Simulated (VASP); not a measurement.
Write the native input for VASP 6.6.1 that does the following.

| Quantity | Value |
| --- | --- |
| Task | single point |
| Functional | LDA |
| Potentials or basis | VASP PAW LDA potentials, release 64 (Ga_d, N) |
| Cutoff | 520 eV |
| k mesh | 12 × 12 × 1 |
| Occupations | gaussian, width 0.02 eV |
| Spin | no spin polarisation |
| Dipole correction | yes |
| Further INCAR settings | ALGO = Normal; EDIFF = 1e-06; NBANDS = 16; NELMDL = -8 |

The structure of GaN lies in POSCAR:

```
GaN
1.0
    3.0390000000      0.0000000000      0.0000000000
   -1.5195000000      2.6318512021      0.0000000000
    0.0000000000      0.0000000000     28.0000000000
Ga N
1 1
Direct
    0.3333333333      0.6666666667      0.5127500000
    0.6666666667      0.3333333333      0.4872500000
```

One way to write it, as run:

INCAR

```
  ALGO = Normal
  DIPOL = 0.5 0.5 0.500
  EDIFF = 1E-6
  ENCUT = 520
  GGA = CA
  GGA_COMPAT = F
  IDIPOL = 3
  ISIF = 2
  ISMEAR = 0
  LASPH = T
  LCHARG = F
  LDIPOL = T
  LREAL = F
  LWAVE = F
  NBANDS = 16
  NELM = 120
  NELMDL = -8
  PREC = Accurate
  SIGMA = 0.02
```

KPOINTS

```
k-points
0
Gamma
  12 12 1
```

Potentials or basis: VASP PAW LDA potentials, release 64 (Ga_d, N).

Launch:

```bash
$ cat potpaw_LDA.64/Ga_d/POTCAR potpaw_LDA.64/N/POTCAR > POTCAR
$ mpirun -np 1 vasp_std > vasp.out
```

It gave:

| Quantity | Value |
| --- | --- |
| Largest force | 3.464 eV/Å |
| Band gap on the k mesh | 0.63 eV |

Caveat: semilocal functionals underestimate gaps, and a narrow one can read as zero.

Run time: 2.9 min on 1 thread of Intel Xeon 8481C, on a shared host, peak memory 0.29 GiB.
